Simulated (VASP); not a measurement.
# TaS2 (r.b) in VASP: single point with PBEsol+D4

Aim: the single point of TaS2 (r.b) with PBEsol+D4.

Program: VASP 6.6.1. These are calculated values, not measurements. Logs are shortened: lines on timing, memory, paths and dates and some standing lists are left out, and cuts for length are marked.

## Step 1: The cell of the first run

The cell holds a slab with vacuum, 3 atoms: a = 3.268 Å, b = 3.268 Å, c = 24.680 Å, α = 90.00°, β = 90.00°, γ = 120.00°.

## Step 2: Single point, PBEsol+D4

Contents of INCAR:

```
  PREC = Accurate
  ENCUT = 400
  EDIFF = 1E-6
  ISMEAR = 0
  SIGMA = 0.04
  LREAL = False
  LASPH = True
  NELM = 120
  ALGO = Normal
  ISIF = 2
  LWAVE = False
  LCHARG = False
  LDIPOL = True
  IDIPOL = 3
  DIPOL = 0.5 0.5 0.627
  GGA = PS
  IVDW = 13
  NBANDS = 18
  GGA_COMPAT = False
  NELMDL = -8
```

Contents of KPOINTS:

```
regular mesh
0
Gamma
  12 12 1
```

Contents of POSCAR:

```
TaS2
1.0
    3.2678453115      0.0000000000      0.0000000000
   -1.6339226558      2.8300370554      0.0000000000
    0.0000000000      0.0000000000     24.6800000000
S Ta
2 1
Direct
    0.3333333333      0.6666666667      0.5632343893
    0.3333333333      0.6666666667      0.6901246353
    0.6666666667      0.3333333333      0.6266393002
```

Potentials or basis: VASP PAW PBE potentials, release 64 (S, Ta_pv).

Started as:

```sh
cat potpaw_PBE.64/S/POTCAR potpaw_PBE.64/Ta_pv/POTCAR > POTCAR
mpirun -np 1 vasp_std > vasp.out
```

OUTCAR:

```text
PREC = Accurate
   ENCUT = 400
   EDIFF = 1E-6
   ISMEAR = 0
   LREAL = False
   LASPH = True
   NELM = 120
   ISIF = 2
   GGA = PS
   IVDW = 13
   NELMDL = -8

 ion  position               nearest neighbor table
   1  0.333  0.667  0.563-   3 2.45   3 2.45   3 2.45
   2  0.333  0.667  0.690-   3 2.45   3 2.45   3 2.45
   3  0.667  0.333  0.627-   1 2.45   1 2.45   1 2.45   2 2.45   2 2.45   2 2.45

  LATTYP: Found a hexagonal cell.
 ALAT       =     3.2678453115
 C/A-ratio  =     7.5523770703

  Lattice vectors:

 A1 = (   3.2678453115,   0.0000000000,   0.0000000000)
 A2 = (  -1.6339226558,   2.8300370554,   0.0000000000)
 A3 = (   0.0000000000,   0.0000000000,  24.6800000000)

Analysis of symmetry for initial positions (statically):
=====================================================================
 Subroutine PRICEL returns:
 Original cell was already a primitive cell.

 Routine SETGRP: Setting up the symmetry group for a
 hexagonal supercell.

 Subroutine GETGRP returns: Found  6 space group operations
 (whereof  6 operations were pure point group operations)
 out of a pool of 24 trial point group operations.

The static configuration has the point symmetry C_3v.

Analysis of symmetry for dynamics (positions and initial velocities):
=====================================================================
 Subroutine PRICEL returns:
 Original cell was already a primitive cell.

 Routine SETGRP: Setting up the symmetry group for a
 hexagonal supercell.

 Subroutine GETGRP returns: Found  6 space group operations
 (whereof  6 operations were pure point group operations)
 out of a pool of 24 trial point group operations.

The dynamic configuration has the point symmetry C_3v.

 Subroutine INISYM returns: Found  6 space group operations
 (whereof  6 operations are pure point group operations),
 and found     1 'primitive' translations

----------------------------------------------------------------------------------------

                                     Primitive cell

  volume of cell :     228.2437

  direct lattice vectors                    reciprocal lattice vectors
     3.267845311  0.000000000  0.000000000     0.306012037  0.176676132  0.000000000
    -1.633922656  2.830037055  0.000000000     0.000000000  0.353352264  0.000000000
     0.000000000  0.000000000 24.680000000     0.000000000  0.000000000  0.040518639

  length of vectors
     3.267845311  3.267845312 24.680000000     0.353352264  0.353352264  0.040518639

  position of ions in fractional coordinates (direct lattice)
     0.333333333  0.666666667  0.563234389
     0.333333333  0.666666667  0.690124635
     0.666666667  0.333333333  0.626639300

  ion indices of the primitive-cell ions
   primitive index   ion index
                 1           1
                 2           2
                 3           3

----------------------------------------------------------------------------------------

 KPOINTS: regular mesh

Automatic generation of k-mesh.
 Grid dimensions read from file:
 generate k-points for:   12   12    1

 Generating k-lattice:

  Cartesian coordinates                     Fractional coordinates (reciprocal lattice)
     0.025501003  0.014723011  0.000000000     0.083333333 -0.000000000  0.000000000
     0.000000000  0.029446022  0.000000000     0.000000000  0.083333333  0.000000000
     0.000000000  0.000000000  0.040518639     0.000000000  0.000000000  1.000000000

  Length of vectors
     0.029446022  0.029446022  0.040518639

  Shift w.r.t. Gamma in fractional coordinates (k-lattice)
     0.000000000  0.000000000  0.000000000

 Subroutine IBZKPT returns following result:
 ===========================================

 Found     19 irreducible k-points:

 Following reciprocal coordinates:
            Coordinates               Weight
  0.000000  0.000000  0.000000      1.000000
  0.083333  0.000000  0.000000      6.000000
  0.166667 -0.000000  0.000000      6.000000
  0.250000 -0.000000  0.000000      6.000000
  0.333333 -0.000000  0.000000      6.000000
  0.416667 -0.000000  0.000000      6.000000
[... 11 lines left out ...]
  0.333333  0.250000  0.000000     12.000000
  0.333333  0.333333  0.000000      2.000000
   k-points           NKPTS =     19   k-points in BZ     NKDIM =     19   number of bands    NBANDS=     18
   number of dos      NEDOS =    301   number of ions     NIONS =      3
   total plane-waves  NPLWV =  93312
   dimension x,y,z NGX =    24 NGY =   24 NGZ =  162
   dimension x,y,z NGXF=    48 NGYF=   48 NGZF=  324
   ions per type =               2   1
   NGX,Y,Z   is equivalent  to a cutoff of  12.21, 12.21, 10.91 a.u.
   NGXF,Y,Z  is equivalent  to a cutoff of  24.42, 24.42, 21.82 a.u.
 SYSTEM =  unknown system
   PREC   = accura    normal or accurate (medium, high low for compatibility)
   ISTART =      0    job   : 0-new  1-cont  2-samecut
   ICHARG =      2    charge: 1-file 2-atom 10-const
   ISPIN  =      1    spin polarized calculation?
   LNONCOLLINEAR =      F non collinear calculations
   LSORBIT =      F    spin-orbit coupling
   LASPH  =      T    aspherical Exc in radial PAW
   ENCUT  =  400.0 eV  29.40 Ry    5.42 a.u.   5.33  5.33 40.25*2*pi/ulx,y,z
   NELM   =    120;   NELMIN=  2; NELMDL= -8     # of ELM steps
   EDIFF  = 0.1E-05   stopping-criterion for ELM
   LREAL  =      F    real-space projection
   EDIFFG = 0.1E-04   stopping-criterion for IOM
   NSW    =      0    number of steps for IOM
   IBRION =     -1    ionic relax: 0-MD 1-quasi-New 2-CG
   NFREE  =      0    steps in history (QN), initial steepest desc. (CG)
   ISIF   =      2    stress and relaxation
   ISYM   =      2    0-nonsym 1-usesym 2-fastsym
   POTIM  = 0.5000    time-step for ionic-motion
   TEBEG  =    0.0;   TEEND  =   0.0 temperature during run
   PSTRESS=    0.0 pullay stress
   NELECT =      23.0000    total number of electrons
   NUPDOWN=      -1.0000    fix difference up-down
   EMIN   =  10.00;   EMAX   =-10.00  energy-range for DOS
   EFERMI =   0.00;   METHOD = LEGACY
   ISMEAR =     0;   SIGMA  =   0.04  broadening in eV -4-tet -1-fermi 0-gaus
   EFERMI_NEDOS =   21; number of points for ismear=-14 and -15
   IALGO  =     38    algorithm
   IMIX   =      4    mixing-type and parameters
     AMIX     =   0.40;   BMIX     =  1.00
     AMIX_MAG =   1.60;   BMIX_MAG =  1.00
  volume/ion in A,a.u.               =      76.08       513.42
  Fermi-wavevector in a.u.,A,eV,Ry     =   0.761818  1.439627  7.896366  0.580367
  Thomas-Fermi vector in A             =   1.861142
   LORBIT       =      0    0 simple, 1 ext, 2 COOP (PROOUT), +10 PAW based schemes
   GGA     = PS    functional components
   LHFCALC =     F    Hartree Fock is set to
   AEXX    =    0.0000 exact exchange contribution
   IVDW    =    13    specifies the selected vdW correction
   LEPSILON=     F    determine dielectric tensor
   LRPA    =     F    only Hartree local field effects (RPA)
 non-spin polarized calculation
 Gauss-broadening in eV      SIGMA  =   0.04
  energy-cutoff  :      400.00
  volume of cell :      228.24
 maximum number of plane-waves:      4197
 NGX is ok and might be reduce to    24
   NGX = 11   NGY = 11   NGZ = 81

 dipolmoment           0.000000      0.000000     -0.000000 electrons x Angstroem

 number of electron      22.9999995 magnetization

 dipolmoment           0.000000      0.000000      0.000242 electrons x Angstroem

 Free energy of the ion-electron system (eV)
  ---------------------------------------------------
  ext. energy  EPLUGINS =         0.00000000
  ---------------------------------------------------
  free energy    TOTEN  =       -24.58753967 eV

  energy without entropy =      -24.58621698  energy(sigma->0) =      -24.58687833

 E-fermi :  -3.2896     XC(G=0):  -3.0413

 val. band max:       -3.2954847100   @ k =   0.2500  -0.0000   0.0000
 cond. band min:      -3.1927573976   @ k =   0.3333   0.1667   0.0000
 fundamental gap:      0.1027273124
 Fermi energy:        -3.2895587111

 k-point     1 :       0.0000    0.0000    0.0000
  band No.  band energies     occupation
      1     -37.5981      2.00000
      2     -37.4374      2.00000
      3     -37.4374      2.00000
      4     -17.4243      2.00000
      5     -15.7932      2.00000
      6      -9.0263      2.00000
[... 10 lines left out ...]
     17       1.6649      0.00000
     18       2.4274      0.00000

 k-point     2 :       0.0833    0.0000    0.0000
  band No.  band energies     occupation
      1     -37.5932      2.00000
      2     -37.4632      2.00000
      3     -37.4433      2.00000
      4     -17.3167      2.00000
      5     -15.7603      2.00000
      6      -8.8970      2.00000
[... 10 lines left out ...]
     17       2.1135      0.00000
     18       2.5605      0.00000

 k-point     3 :       0.1667   -0.0000    0.0000
  band No.  band energies     occupation
      1     -37.5799      2.00000
      2     -37.5330      2.00000
      3     -37.4592      2.00000
      4     -17.0118      2.00000
      5     -15.6674      2.00000
      6      -8.5467      2.00000
[... 10 lines left out ...]
     17       2.7865      0.00000
     18       2.9415      0.00000

 k-point     4 :       0.2500   -0.0000    0.0000
  band No.  band energies     occupation
      1     -37.6268      2.00000
      2     -37.5615      2.00000
      3     -37.4809      2.00000
      4     -16.5642      2.00000
      5     -15.5319      2.00000
      6      -8.1855      2.00000
[... 270 lines left out ...]
      4     -15.5158      2.00000
      5     -15.1999      2.00000
      6      -8.4000      2.00000
[... 10 lines left out ...]
     17       4.0262      0.00000
     18       4.9917      0.00000

 k-point    18 :       0.3333    0.2500    0.0000
  band No.  band energies     occupation
      1     -37.7459      2.00000
      2     -37.6319      2.00000
      3     -37.5180      2.00000
      4     -15.2937      2.00000
      5     -15.1249      2.00000
      6      -8.3587      2.00000
[... 10 lines left out ...]
     17       3.5778      0.00000
     18       4.8289      0.00000

 k-point    19 :       0.3333    0.3333    0.0000
  band No.  band energies     occupation
      1     -37.7182      2.00000
      2     -37.6752      2.00000
      3     -37.5155      2.00000
      4     -15.2129      2.00000
      5     -15.0929      2.00000
      6      -8.3912      2.00000
[... 10 lines left out ...]
     17       3.8852      0.00000
     18       4.2015      0.00000

------------------------ aborting loop because EDIFF is reached ----------------------------------------

 vacuum level on the upper side and lower side of the slab       (xc-potential included)        -0.005        -0.010

  DFT-D4 for vdW energy calculation

  Edisp (eV):   -0.37370

  FORCE on cell =-STRESS in cart. coord.  units (eV):
  Direction    XX          YY          ZZ          XY          YZ          ZX
  --------------------------------------------------------------------------------------
  -------------------------------------------------------------------------------------
  Total       0.55013     0.55013    -0.00455    -0.00000    -0.00000     0.00000
  in kB       3.86172     3.86172    -0.03197    -0.00000    -0.00000     0.00000
  external pressure =        2.56 kB  Pullay stress =        0.00 kB

 VOLUME and BASIS-vectors are now :
 -----------------------------------------------------------------------------
  energy-cutoff  :      400.00
  volume of cell :      228.24
      direct lattice vectors                 reciprocal lattice vectors
     3.267845311  0.000000000  0.000000000     0.306012037  0.176676132  0.000000000
    -1.633922656  2.830037055  0.000000000     0.000000000  0.353352264  0.000000000
     0.000000000  0.000000000 24.680000000     0.000000000  0.000000000  0.040518639

 POSITION                                       TOTAL-FORCE (eV/Angst)
 -----------------------------------------------------------------------------------
     -0.00000      1.88669     13.90062         0.000000     -0.000000     -0.017379
     -0.00000      1.88669     17.03228        -0.000000     -0.000000     -0.006966
      1.63392      0.94335     15.46546         0.000000      0.000000      0.024345
 -----------------------------------------------------------------------------------
    total drift:                                0.000000     -0.000000      0.000234

  FREE ENERGIE OF THE ION-ELECTRON SYSTEM (eV)
  ---------------------------------------------------
  free  energy   TOTEN  =       -24.9612411281 eV

  energy  without entropy=      -24.9599184457  energy(sigma->0) =      -24.96057979

 vacuum level on the upper side and lower side of the slab         2.651         2.646
```

Run time: 4 min. Hardware: 1 thread of AMD EPYC 7R13, shared host; peak memory 0.27 GiB.

Results:

```
Free energy                : -24.9612 eV
Largest force              : 0.024 eV/Å
Dispersion energy per atom : -0.125 eV
```

Forces in eV/Å, atoms in the order of the input:
```
S    0.000  0.000 -0.017
S    0.000  0.000 -0.007
Ta   0.000  0.000  0.024
```

Levels at points of the mesh, in eV from the Fermi level:
| k point | band 9 | band 10 | band 11 | band 12 | band 13 | band 14 |
| --- | --- | --- | --- | --- | --- | --- |
| (0.00, 0.00, 0.00) | -1.61 | -1.11 | -1.11 | 0.95 | 3.49 | 3.49 |
| (0.50, 0.00, 0.00) | -2.84 | -1.59 | -1.05 | -0.27 | 3.96 | 4.32 |

Caveat: the PAW data sets were made with another functional, which shifts forces and pressure a little; spin-orbit coupling is left out, which moves the levels of the heavy elements.
